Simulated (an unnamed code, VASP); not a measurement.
## W in VASP and in the unnamed code

```
CELL_PARAMETERS angstrom
-1.57718 1.57718 -1.57718
-1.57718 -1.57718 1.57718
0.00000 7.62314 4.99430
ATOMIC_POSITIONS crystal
W 0.63539 0.36461 0.87500
W 0.44791 0.55209 0.12500
W 0.84374 0.15626 0.37500
W 0.23956 0.76044 0.62500
```

Alike in both runs: task single point; functional PBEsol; k mesh 23 × 23 × 7; occupations gaussian, width 0.15 eV; no spin polarisation.

```csv
,VASP,unnamed code
version,VASP 6.6.1,unnamed code
potentials or method,"VASP PAW PBE potentials, release 64 (W_sv)","scalar-relativistic, plane waves, PAW"
plane-wave cutoff (eV),520,420
valence electrons in the cell,56,56
```

VASP gave:

| Item | Value |
| --- | --- |
| gap on the k mesh at the Fermi level (eV) | none |
| pressure (GPa) | 11.7 |
| traceless stress, the component that is largest in VASP (GPa) | 17.08 |
| rms of the force components (eV/Å) | 2.159 |

Problem. Estimate the unnamed code's values.

Solution. gap on the k mesh at the Fermi level (eV): none; pressure (GPa): 10.5; traceless stress, the component that is largest in VASP (GPa): 16.40; rms of the force components (eV/Å): 2.036.

VASP's potentials were made for PBE, not for PBEsol. Atom by atom the forces differ by 0.124 eV/Å (rms over components). A gap of «none» marks a metal or a gap that the smearing closes.

Neither program's run includes spin-orbit coupling.

Cost of the runs:

- unnamed code: 52 s of wall time on 2 threads of an Arm Neoverse V1, started by `dft run input.yaml --threads 2 --pin off --max-ram 5120MiB --backend cpu --events-out ev --progress --plain --runs-dir out`.

Each run was timed once on a shared host, so it is rough. A time includes anything else that the run computed. The unnamed code was a development build.
